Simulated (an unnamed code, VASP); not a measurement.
SiC in VASP and in the unnamed code

```
Si C
1.0
     4.39990   -0.06930   -0.40863
     0.06930   -4.64201   -0.23452
     0.40863   -0.23452   -4.44153
Si C
4 4
Direct
  0.01649 0.51017 0.50635
  0.49979 0.98618 0.49265
  0.48705 0.51573 0.00508
  0.01332 0.98591 0.00154
  0.74588 0.73567 0.74322
  0.23395 0.25601 0.74795
  0.22675 0.76337 0.23116
  0.77678 0.24696 0.27204
```

Change from the starting cell: all atoms moved at random (sigma 0.1 Å a component), cell strained at random (sigma 0.05).

Alike in both runs: task single point; functional PBE; k mesh 6 × 6 × 6; occupations gaussian, width 0.05 eV; no spin polarisation.

|  | VASP | unnamed code |
| --- | --- | --- |
| version | VASP 6.6.1 | unnamed code |
| potentials or method | VASP PAW PBE potentials, release 64 (Si, C) | scalar-relativistic, plane waves, PAW |
| plane-wave cutoff (eV) | 520 | 420 |
| valence electrons in the cell | 32 | 32 |

VASP gave:

| Item | Value |
| --- | --- |
| gap on the k mesh at the Fermi level (eV) | none |
| pressure (GPa) | -0.4 |
| traceless stress, the component that is largest in VASP (GPa) | 37.81 |
| rms of the force components (eV/Å) | 1.596 |

**Question.** Estimate the unnamed code's values.

**Answer.** gap on the k mesh at the Fermi level (eV): none; pressure (GPa): -0.3; traceless stress, the component that is largest in VASP (GPa): 37.65; rms of the force components (eV/Å): 1.599.

Atom by atom the forces differ by 0.007 eV/Å (rms over components). A gap of «none» marks a metal or a gap that the smearing closes. The functional is the same, so the differences come from potentials, cutoffs and numerics.

Time and hardware:

|  | VASP | unnamed code |
| --- | --- | --- |
| wall time | not given | 25 s |
| run on | 1 core | 1 thread |
| processor | Intel Xeon 6975P-C (Granite Rapids) | Intel Xeon at 2.7 GHz |
| launch command | `mpirun -np 1 vasp_std > vasp.out` | `dft run input.yaml --threads 1 --pin off --max-ram 2560MiB --backend cpu --events-out ev --progress --plain --runs-dir out` |

Each run was timed once on a host shared with other jobs, which can slow it. A run may also have computed things that aren't shown. The unnamed code was a development build. These times show the scale of the cost.
